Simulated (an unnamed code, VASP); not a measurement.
## Two plane-wave programs on VSi15

The input INCAR:

```
SYSTEM = VSi15
  PREC = Accurate
  ENCUT = 520
  EDIFF = 1E-6
  ISMEAR = 0
  SIGMA = 0.05
  LREAL = Auto
  LASPH = .True.
  NELM = 150
  ALGO = Normal
  ISIF = 2
  LWAVE = .False.
  LCHARG = .False.
  ISPIN = 2
  MAGMOM = 1 0 0 0 0 0 0 0 0 0 0 0 0 0 0 0
  LORBIT = 11
  LMAXMIX = 4
  LDAU = .True.
  LDAUTYPE = 2
  LDAUL = 2 -1
  LDAUU = 5 0
  LDAUJ = 0 0
  LDAUPRINT = 1
  GGA = PS
  NBANDS = 54
```

KPOINTS

```
regular mesh
0
Gamma
  3 3 3
  0 0 0
```

POSCAR

```
VSi15
1.0
    0.0000000000      5.4370000000      5.4370000000
    5.4370000000      0.0000000000      5.4370000000
    5.4370000000      5.4370000000      0.0000000000
V Si
1 15
Direct
    0.0000000000      1.0000000000      0.0000000000
    0.9989704830      0.9989704830      0.5010295170
    0.9989704830      0.5010295170      0.9989704830
    0.9989704830      0.5010295170      0.5010295170
    0.5010295170      0.9989704830      0.9989704830
    0.5010295170      0.9989704830      0.5010295170
    0.5010295170      0.5010295170      0.9989704830
    0.5000000000      0.5000000000      0.5000000000
    0.1302364601      0.1302364601      0.1302364601
    0.1302364601      0.1302364601      0.6092906198
    0.1302364601      0.6092906198      0.1302364601
    0.1259483344      0.6246838885      0.6246838885
    0.6092906198      0.1302364601      0.1302364601
    0.6246838885      0.1259483344      0.6246838885
    0.6246838885      0.6246838885      0.1259483344
    0.6246838885      0.6246838885      0.6246838885
```

Input for the unnamed code:

```yaml
crystal:
  lattice:
    - [0.0, 5.437, 5.437]
    - [5.437, 0.0, 5.437]
    - [5.437, 5.437, 0.0]
  atoms:
    - { symbol: V, position: [0.0, 1.0, 0.0], spin: 1.0 }
    - { symbol: Si, position: [0.998970483, 0.998970483, 0.501029517] }
    - { symbol: Si, position: [0.998970483, 0.501029517, 0.998970483] }
    - { symbol: Si, position: [0.998970483, 0.501029517, 0.501029517] }
    - { symbol: Si, position: [0.501029517, 0.998970483, 0.998970483] }
    - { symbol: Si, position: [0.501029517, 0.998970483, 0.501029517] }
    - { symbol: Si, position: [0.501029517, 0.501029517, 0.998970483] }
    - { symbol: Si, position: [0.5, 0.5, 0.5] }
    - { symbol: Si, position: [0.1302364601, 0.1302364601, 0.1302364601] }
    - { symbol: Si, position: [0.1302364601, 0.1302364601, 0.6092906198] }
    - { symbol: Si, position: [0.1302364601, 0.6092906198, 0.1302364601] }
    - { symbol: Si, position: [0.1259483344, 0.6246838885, 0.6246838885] }
    - { symbol: Si, position: [0.6092906198, 0.1302364601, 0.1302364601] }
    - { symbol: Si, position: [0.6246838885, 0.1259483344, 0.6246838885] }
    - { symbol: Si, position: [0.6246838885, 0.6246838885, 0.1259483344] }
    - { symbol: Si, position: [0.6246838885, 0.6246838885, 0.6246838885] }
basis:
  ecutwfc: 420
  ecutrho_ratio: 4
kpoints:
  mp_grid: { grid: [3, 3, 3] }
hamiltonian:
  xc: pbesol
  hubbard: { sites: [{ site: 0, l: d, u_eff: 5.0 }] }
scf:
  occupations: { method: gaussian, width: 0.05 }
  lower_state_search: "off"
  max_iter: 150
output:
  forces: true
  stress: true
  eigenvalues: true
  populations: true
  hubbard: { sites: [{ site: 0, l: d }] }
magnetization:
  spin_polarized: true
```

Alike in both runs: task single point; functional PBEsol; k mesh 3 × 3 × 3; occupations gaussian, width 0.05 eV; collinear spin; Hubbard terms V d U = 5.0 eV.

|  | VASP | unnamed code |
| --- | --- | --- |
| version | VASP 6.6.1 | unnamed code |
| potentials or method | VASP PAW PBE potentials, release 64 (V_sv, Si) | scalar-relativistic, plane waves, PAW |
| plane-wave cutoff (eV) | 520 | 420 |
| valence electrons in the cell | 73 | 73 |

The unnamed code gave:

```
gap on the k mesh at the Fermi level (eV)                     : none
pressure (GPa)                                                : 2.1
rms of the force components (eV/Å)                            : 0.074
net moment per atom (μB)                                      : 0.24
size of the moment on the site where the two differ most (μB) : 2.69
```

Question: Estimate VASP's values.

Answer: gap on the k mesh at the Fermi level (eV): none; pressure (GPa): 2.0; rms of the force components (eV/Å): 0.071; net moment per atom (μB): 0.21; size of the moment on the site where the two differ most (μB): 2.74.

VASP's potentials were made for PBE, not for PBEsol. Site moments also hang on the region over which each program counts them. The programs project onto different local orbitals, so the same U acts differently, and such runs can settle in different states. Atom by atom the forces differ by 0.021 eV/Å (rms over components). A gap of «none» marks a metal or a gap that the smearing closes. The unnamed code's warnings: filled band counts differ across k points.

Time and hardware:

- unnamed code: 8.2 s of wall time on 4 threads of an Intel Xeon Platinum 8175M (Skylake/Cascade Lake), started by `dft run input.yaml --threads 4 --pin off --max-ram 8192MiB --backend cpu --events-out ev --progress --plain --runs-dir out`.

Each time is that of a single run on a host shared with other jobs, which can slow it. A time includes anything else that the run computed. The unnamed code was a development build. These times show the scale of the cost.
